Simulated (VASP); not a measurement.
# ZnCd3Se2S2 (Fmm2) in VASP: relaxation of cell and atoms with PBE

Aim: the relaxation of cell and atoms of ZnCd3Se2S2 with PBE.

Everything below comes from runs of VASP 6.6.1. Logs are shortened: lines on timing, memory, paths and dates and some standing lists are left out, and cuts for length are marked.

## Step 1: The cell of the first run

The structure is orthorhombic, space group Fmm2 (No. 42). Conventional cell: a = 8.375 Å, b = 8.434 Å, c = 11.861 Å, α = 90.00°, β = 90.00°, γ = 90.00°. Within 3.1 Å of Zn (site symmetry mm2) lie 2 S at 2.38 Å and 2 Se at 2.49 Å. Cd (site symmetry 2) has 2 S at 2.57 Å and 2 Se at 2.66 Å within 3.4 Å. Within 3.4 Å of Cd (site symmetry mm2) lie 2 S at 2.59 Å and 2 Se at 2.67 Å. Within 3.3 Å of Se (site symmetry m) lie 1 Zn at 2.49 Å and 3 Cd at 2.66 to 2.67 Å. S (site symmetry m) has 1 Zn at 2.38 Å and 3 Cd at 2.57 to 2.59 Å within 3.1 Å.

## Step 2: Relaxation of cell and atoms, PBE

Input file INCAR:

```
SYSTEM = ZnCd3Se2S2
PREC = Accurate ; ENCUT = 600
EDIFF = 1E-6 ; ISMEAR = 0
SIGMA = 0.02 ; LREAL = .FALSE.
LASPH = .TRUE. ; NELM = 80
ALGO = Normal ; ISIF = 3
LWAVE = .FALSE. ; LCHARG = .FALSE.
GGA = PE ; IBRION = 2
NSW = 100 ; EDIFFG = -0.01
KPAR = 4
```

Input file KPOINTS:

```
regular mesh
0
G
  6 6 6
  0 0 0
```

Input file POSCAR:

```
ZnCd3Se2S2
1.0
    0.0000000000      4.2168232938      5.9305153553
    4.1875022754      0.0000000000      5.9305153553
    4.1875022754      4.2168232938      0.0000000000
Zn Cd Se S
1 3 2 2
Direct
    0.9921334638      0.9921334638      0.0078665362
    0.7567556629      0.7567556629      0.7432443371
    0.2567556629      0.2567556629      0.2432443371
    0.4952215897      0.4952215897      0.5047784103
    0.8827448248      0.3548667689      0.6451332311
    0.3548667689      0.8827448248      0.1172551752
    0.6446262190      0.1168958080      0.3553737810
    0.1168958080      0.6446262190      0.8831041920
```

Potentials or basis: VASP PAW PBE potentials, release 64 (Zn, Cd, Se, S).

The run is started by

```
> cat potpaw_PBE.64/Zn/POTCAR potpaw_PBE.64/Cd/POTCAR potpaw_PBE.64/Se/POTCAR potpaw_PBE.64/S/POTCAR > POTCAR
> mpirun -np 4 vasp_std > vasp.out
```

OUTCAR:

```text
SYSTEM = ZnCd3Se2S2
   PREC = Accurate
   ENCUT = 600
   EDIFF = 1E-6
   ISMEAR = 0
   LREAL = .FALSE.
   LASPH = .TRUE.
   NELM = 80
   ISIF = 3
   GGA = PE
   IBRION = 2
   NSW = 100
   EDIFFG = -0.01

 ion  position               nearest neighbor table
   1  0.992  0.992  0.008-   7 2.38   8 2.38   5 2.49   6 2.49
   2  0.757  0.757  0.743-   7 2.57   8 2.57   5 2.66   6 2.66
   3  0.257  0.257  0.243-   7 2.57   8 2.57   5 2.66   6 2.66
   4  0.495  0.495  0.505-   7 2.59   8 2.59   5 2.67   6 2.67
   5  0.883  0.355  0.645-   1 2.49   2 2.66   3 2.66   4 2.67
   6  0.355  0.883  0.117-   1 2.49   2 2.66   3 2.66   4 2.67
   7  0.645  0.117  0.355-   1 2.38   2 2.57   3 2.57   4 2.59
   8  0.117  0.645  0.883-   1 2.38   2 2.57   3 2.57   4 2.59

  LATTYP: Found a face centered orthorhombic cell.
 ALAT       =     8.3750045508
 B/A-ratio  =     1.0070020304
 C/A-ratio  =     1.4162417034

  Lattice vectors:

 A1 = (   0.0000000000,   4.2168232938,   5.9305153553)
 A2 = (   4.1875022754,   0.0000000000,   5.9305153553)
 A3 = (   4.1875022754,   4.2168232938,   0.0000000000)

Analysis of symmetry for initial positions (statically):
=====================================================================
 Subroutine PRICEL returns:
 Original cell was already a primitive cell.

 Routine SETGRP: Setting up the symmetry group for a
 face centered orthorhombic supercell.

 Subroutine GETGRP returns: Found  4 space group operations
 (whereof  4 operations were pure point group operations)
 out of a pool of  8 trial point group operations.

The static configuration has the point symmetry C_2v.

Analysis of symmetry for dynamics (positions and initial velocities):
=====================================================================
 Subroutine PRICEL returns:
 Original cell was already a primitive cell.

 Routine SETGRP: Setting up the symmetry group for a
 face centered orthorhombic supercell.

 Subroutine GETGRP returns: Found  4 space group operations
 (whereof  4 operations were pure point group operations)
 out of a pool of  8 trial point group operations.

The dynamic configuration has the point symmetry C_2v.

 Subroutine INISYM returns: Found  4 space group operations
 (whereof  4 operations are pure point group operations),
 and found     1 'primitive' translations

----------------------------------------------------------------------------------------

                                     Primitive cell

  volume of cell :     209.4416

  direct lattice vectors                    reciprocal lattice vectors
     0.000000000  4.216823294  5.930515355    -0.119402920  0.118572671  0.084309705
     4.187502275  0.000000000  5.930515355     0.119402920 -0.118572671  0.084309705
     4.187502275  4.216823294  0.000000000     0.119402920  0.118572671 -0.084309705

  length of vectors
     7.276854476  7.259902733  5.942791768     0.188214404  0.188214404  0.188214404

  position of ions in fractional coordinates (direct lattice)
     0.992133464  0.992133464  0.007866536
     0.756755663  0.756755663  0.743244337
     0.256755663  0.256755663  0.243244337
     0.495221590  0.495221590  0.504778410
     0.882744825  0.354866769  0.645133231
     0.354866769  0.882744825  0.117255175
     0.644626219  0.116895808  0.355373781
     0.116895808  0.644626219  0.883104192

  ion indices of the primitive-cell ions
   primitive index   ion index
                 1           1
                 2           2
                 3           3
                 4           4
                 5           5
                 6           6
                 7           7
                 8           8

----------------------------------------------------------------------------------------

 KPOINTS: regular mesh

Automatic generation of k-mesh.
 Grid dimensions read from file:
 generate k-points for:    6    6    6

 Generating k-lattice:

  Cartesian coordinates                     Fractional coordinates (reciprocal lattice)
    -0.019900487  0.019762112  0.014051617     0.166666667  0.000000000  0.000000000
     0.019900487 -0.019762112  0.014051617    -0.000000000  0.166666667 -0.000000000
     0.019900487  0.019762112 -0.014051617     0.000000000  0.000000000  0.166666667

  Length of vectors
     0.031369067  0.031369067  0.031369067

  Shift w.r.t. Gamma in fractional coordinates (k-lattice)
     0.000000000  0.000000000  0.000000000

 Subroutine IBZKPT returns following result:
 ===========================================

 Found     46 irreducible k-points:

 Following reciprocal coordinates:
            Coordinates               Weight
  0.000000  0.000000  0.000000      1.000000
  0.166667  0.000000  0.000000      8.000000
  0.333333  0.000000 -0.000000      8.000000
  0.500000  0.000000  0.000000      4.000000
  0.166667  0.166667  0.000000      2.000000
  0.333333  0.166667  0.000000      8.000000
[... 16 lines left out ...]
 -0.166667  0.166667  0.166667      8.000000
  0.500000  0.333333  0.166667      4.000000
 [... further k-points ...]
   k-points           NKPTS =     46   k-points in BZ     NKDIM =     46   number of bands    NBANDS=     43
   number of dos      NEDOS =    301   number of ions     NIONS =      8
   total plane-waves  NPLWV = 172800
   dimension x,y,z NGX =    60 NGY =   60 NGZ =   48
   dimension x,y,z NGXF=   120 NGYF=  120 NGZF=   96
   ions per type =               1   3   2   2
   NGX,Y,Z   is equivalent  to a cutoff of  13.71, 13.74, 13.43 a.u.
   NGXF,Y,Z  is equivalent  to a cutoff of  27.42, 27.48, 26.86 a.u.
 SYSTEM =  ZnCd3Se2S2
   PREC   = accura    normal or accurate (medium, high low for compatibility)
   ISTART =      0    job   : 0-new  1-cont  2-samecut
   ICHARG =      2    charge: 1-file 2-atom 10-const
   ISPIN  =      1    spin polarized calculation?
   LNONCOLLINEAR =      F non collinear calculations
   LSORBIT =      F    spin-orbit coupling
   LASPH  =      T    aspherical Exc in radial PAW
   ENCUT  =  600.0 eV  44.10 Ry    6.64 a.u.  14.53 14.50 11.87*2*pi/ulx,y,z
   NELM   =     80;   NELMIN=  2; NELMDL= -5     # of ELM steps
   EDIFF  = 0.1E-05   stopping-criterion for ELM
   LREAL  =      F    real-space projection
   EDIFFG = -.1E-01   stopping-criterion for IOM
   NSW    =    100    number of steps for IOM
   IBRION =      2    ionic relax: 0-MD 1-quasi-New 2-CG
   NFREE  =      1    steps in history (QN), initial steepest desc. (CG)
   ISIF   =      3    stress and relaxation
   ISYM   =      2    0-nonsym 1-usesym 2-fastsym
   POTIM  = 0.5000    time-step for ionic-motion
   TEBEG  =    0.0;   TEEND  =   0.0 temperature during run
   PSTRESS=    0.0 pullay stress
   NELECT =      72.0000    total number of electrons
   NUPDOWN=      -1.0000    fix difference up-down
   EMIN   =  10.00;   EMAX   =-10.00  energy-range for DOS
   EFERMI =   0.00;   METHOD = LEGACY
   ISMEAR =     0;   SIGMA  =   0.02  broadening in eV -4-tet -1-fermi 0-gaus
   EFERMI_NEDOS =   21; number of points for ismear=-14 and -15
   IALGO  =     38    algorithm
   IMIX   =      4    mixing-type and parameters
     AMIX     =   0.40;   BMIX     =  1.00
     AMIX_MAG =   1.60;   BMIX_MAG =  1.00
  volume/ion in A,a.u.               =      26.18       176.67
  Fermi-wavevector in a.u.,A,eV,Ry     =   1.146827  2.167189 17.894558  1.315213
  Thomas-Fermi vector in A             =   2.283510
   LORBIT       =      0    0 simple, 1 ext, 2 COOP (PROOUT), +10 PAW based schemes
   GGA     = PE    functional components
   LHFCALC =     F    Hartree Fock is set to
   AEXX    =    0.0000 exact exchange contribution
   IVDW    =     0    specifies the selected vdW correction
   LEPSILON=     F    determine dielectric tensor
   LRPA    =     F    only Hartree local field effects (RPA)
 conjugate gradient relaxation of ions
 non-spin polarized calculation
 Gauss-broadening in eV      SIGMA  =   0.02
  energy-cutoff  :      600.00
  volume of cell :      209.44
 maximum number of plane-waves:      7029
 NGX is ok and might be reduce to    60

--------------------------------------- Ionic step        1  -------------------------------------------

 number of electron      71.9999999 magnetization

 Free energy of the ion-electron system (eV)
  ---------------------------------------------------
  ext. energy  EPLUGINS =         0.00000000
  ---------------------------------------------------
  free energy    TOTEN  =       -23.81208163 eV

  energy without entropy =      -23.81208163  energy(sigma->0) =      -23.81208163

------------------------ aborting loop because EDIFF is reached ----------------------------------------

  FORCE on cell =-STRESS in cart. coord.  units (eV):
  Direction    XX          YY          ZZ          XY          YZ          ZX
  --------------------------------------------------------------------------------------
  -------------------------------------------------------------------------------------
  Total        0.3385922      0.2351895      0.2657894      0.0000000      0.0000000      0.0000000
  in kB        2.5901480      1.7991430      2.0332247      0.0000000      0.0000000      0.0000000
  external PRESSURE =       2.1408386 kB  Pullay stress =       0.0000000 kB
[... 195 lines left out ...]
  energy  without entropy=      -23.8134472493  energy(sigma->0) =      -23.81344725

--------------------------------------- Ionic step        6  -------------------------------------------

 number of electron      71.9999998 magnetization

 Free energy of the ion-electron system (eV)
  ---------------------------------------------------
  ext. energy  EPLUGINS =         0.00000000
  ---------------------------------------------------
  free energy    TOTEN  =       -23.81346792 eV

  energy without entropy =      -23.81346792  energy(sigma->0) =      -23.81346792

 E-fermi :   1.0568     XC(G=0):  -8.9170

 val. band max:        0.9668781451   @ k =   0.0000   0.0000   0.0000
 cond. band min:       1.7708911341   @ k =   0.0000   0.0000   0.0000
 fundamental gap:      0.8040129890
 Fermi energy:         1.0567788983

 k-point     1 :       0.0000    0.0000    0.0000
  band No.  band energies     occupation
      1     -11.4734      2.00000
      2     -10.8678      2.00000
      3     -10.8573      2.00000
      4     -10.8368      2.00000
      5      -6.7568      2.00000
      6      -6.7538      2.00000
[... 1093 lines left out ...]
     42       5.5591      0.00000
     43       5.7923      0.00000

 [... further k-points ...]
[... 5 lines left out ...]
  --------------------------------------------------------------------------------------
  -------------------------------------------------------------------------------------
  Total       -0.0038308      0.0003027     -0.0002032      0.0000000      0.0000000      0.0000000
  in kB       -0.0291839      0.0023063     -0.0015478      0.0000000      0.0000000      0.0000000
  external PRESSURE =      -0.0094751 kB  Pullay stress =       0.0000000 kB
[... 23 lines left out ...]
  FREE ENERGIE OF THE ION-ELECTRON SYSTEM (eV)
  ---------------------------------------------------
  free  energy   TOTEN  =       -23.8134679175 eV

  energy  without entropy=      -23.8134679175  energy(sigma->0) =      -23.81346792

 reached required accuracy - stopping structural energy minimisation
```

It took 12 min on 4 MPI ranks of Oxide Virtual Turin-like, shared host; peak memory 0.8 GiB.

What came out:

* Free energy: -23.8135 eV
* Relaxed volume: 26.29 Å³/atom
* Relaxed cell: a = 7.285 Å, b = 7.270 Å, c = 5.952 Å, α = 66.00°, β = 65.73°, γ = 48.27°
* Space group after relaxing (to 0.1 Å): Fmm2 (No. 42)
* Energy gained by relaxing: 0.2 meV/atom
* Ionic steps: 6
* Pressure after relaxing: 0.0 GPa
* Largest force after relaxing: 0.009 eV/Å
* Band gap on the k mesh: 0.80 eV

Forces in eV/Å, atoms in the order of the input:
```
Zn   0.000  0.000 -0.009
Cd   0.000  0.000  0.002
Cd   0.000  0.000  0.002
Cd   0.000  0.000  0.009
Se   0.000  0.003  0.001
Se   0.000 -0.003  0.001
S    0.004  0.000 -0.003
S   -0.004  0.000 -0.003
```

The path:
| step | energy change (eV) | largest force (eV/Å) | pressure (GPa) | volume (Å³) |
| --- | --- | --- | --- | --- |
| 1 | 0.0000 | 0.0528 | 0.21 | 209.44 |
| 2 | -0.0010 | 0.0360 | -0.04 | 210.50 |
| 3 | -0.0010 | 0.0356 | -0.06 | 210.54 |
| 4 | -0.0013 | 0.0229 | -0.03 | 210.43 |
| 5 | -0.0014 | 0.0124 | 0.00 | 210.31 |
| 6 | -0.0014 | 0.0095 | 0.00 | 210.31 |

Final structure:
```
Zn Cd Se S
1.0
     0.00000    4.22208    5.93731
     4.19483    0.00000    5.93731
     4.19483    4.22208    0.00000
Zn Cd Se S
1 3 2 2
Cartesian
  4.1948 4.2221 11.7848
  6.2922 6.3331 8.9821
  2.0974 2.1110 3.0448
  4.1948 4.2221 5.8884
  4.1948 6.4555 7.3447
  4.1948 1.9887 7.3447
  1.9775 4.2221 4.5231
  6.4122 4.2221 4.5231
```

Levels at points of the mesh, in eV from the valence-band top:
```
           k point  band 33  band 34  band 35  band 36  band 37  band 38  band 39  band 40
(0.00, 0.00, 0.00)    -1.81    -0.10    -0.05     0.00     0.80     3.33     3.76     4.93
(0.50, 0.00, 0.00)    -1.30    -1.21    -0.79    -0.75     3.45     3.54     4.50     4.57
(0.50, 0.50, 0.00)    -1.37    -1.26    -0.84    -0.68     3.14     3.21     3.44     3.56
(0.50, 0.00, 0.50)    -0.79    -0.74    -0.60    -0.40     2.49     2.62     3.67     4.03
(0.00, 0.50, 0.50)    -0.80    -0.77    -0.60    -0.36     2.44     2.72     3.88     3.89
```
